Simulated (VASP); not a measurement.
The system is Pa.

```
Pa
1.0
    -1.97374    1.97757    1.59942
     1.97757   -1.97374    1.59942
     1.97126    1.97126   -1.59478
Pa
1
Direct
  0.00000 0.00000 0.00000
```

Base run:

| Quantity | Value |
| --- | --- |
| Program | VASP 6.6.1 |
| Functional | LDA |
| Potentials or basis | VASP PAW LDA potentials, release 64 (Pa) |
| Cutoff | 520 eV |
| k mesh | 21 × 21 × 18 |
| Occupations | fermi-dirac, width 0.1 eV |
| Spin | no spin polarisation |

Its results: band gap on the k mesh zero (an odd number of electrons rules out a gap without spin polarisation); pressure -8.3 GPa.

Question: The run is repeated on the same cell with these changes: k mesh from 21 × 21 × 18 to 5 × 5 × 4. What comes out?

Answer: Band gap on the k mesh zero (an odd number of electrons rules out a gap without spin polarisation); pressure -4.8 GPa.

Caveats: some runs use coarse meshes; spin-orbit coupling is left out, which moves the levels of the heavy elements; the cell stands under tension (at least some runs).

Time and hardware: of two timed runs behind this (LDA single point), the shorter took 15 s of wall time and the longer 10 min, on one MPI rank of AMD EPYC 9R45 (Zen 5). Launch command: `mpirun -np 1 vasp_std > vasp.out`. The hosts were shared with other jobs, which can slow a run.
